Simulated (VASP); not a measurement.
Wanted: the native input for a VASP 6.6.1 run.

```
Task                   : single point
Functional             : PBE
Potentials or basis    : VASP PAW PBE potentials, release 64 (Ca_sv, S, Ba_sv)
Cutoff                 : 520 eV
k mesh                 : 6 × 6 × 4
Occupations            : gaussian, width 0.01 eV
Spin                   : no spin polarisation
Dipole correction      : no
Further INCAR settings : ALGO = Normal; EDIFF = 1e-07; NBANDS = 24
```

The structure of BaCaS2 lies in POSCAR:

```
BaCaS2
1.0
    4.3821829365      0.0000000000      0.0000000000
    0.0000000000      4.3821829365      0.0000000000
    0.0000000000      0.0000000000      6.1871456448
Ca S Ba
1 2 1
Direct
    0.0000000000      0.0000000000      0.0000000000
    0.0000000000      0.0000000000      0.5000000000
    0.5000000000      0.5000000000      0.0000000000
    0.5000000000      0.5000000000      0.5000000000
```

One way to write it, as run:

INCAR

```
SYSTEM = BaCaS2
  PREC = Accurate
  ENCUT = 520
  EDIFF = 1E-7
  ISMEAR = 0
  SIGMA = 0.01
  LREAL = .FALSE.
  LASPH = .TRUE.
  NELM = 80
  ALGO = Normal
  ISIF = 2
  LWAVE = .FALSE.
  LCHARG = .FALSE.
  GGA = PE
  NBANDS = 24
```

KPOINTS

```
Automatic mesh
0
G
  6 6 4
  0 0 0
```

Potentials or basis: VASP PAW PBE potentials, release 64 (Ca_sv, S, Ba_sv).

Run with:

```bash
$ cat potpaw_PBE.64/Ca_sv/POTCAR potpaw_PBE.64/S/POTCAR potpaw_PBE.64/Ba_sv/POTCAR > POTCAR
$ mpirun -np 1 vasp_std > vasp.out
```

Results of the run:

| Quantity | Value |
| --- | --- |
| Pressure | -0.9 GPa |
| Band gap on the k mesh | 2.21 eV |

Caveat: spin-orbit coupling is left out, which moves the levels of the heavy elements.

Run time: 2.8 min on 1 thread of Intel Xeon 8259CL (shared host), peak memory 0.29 GiB.
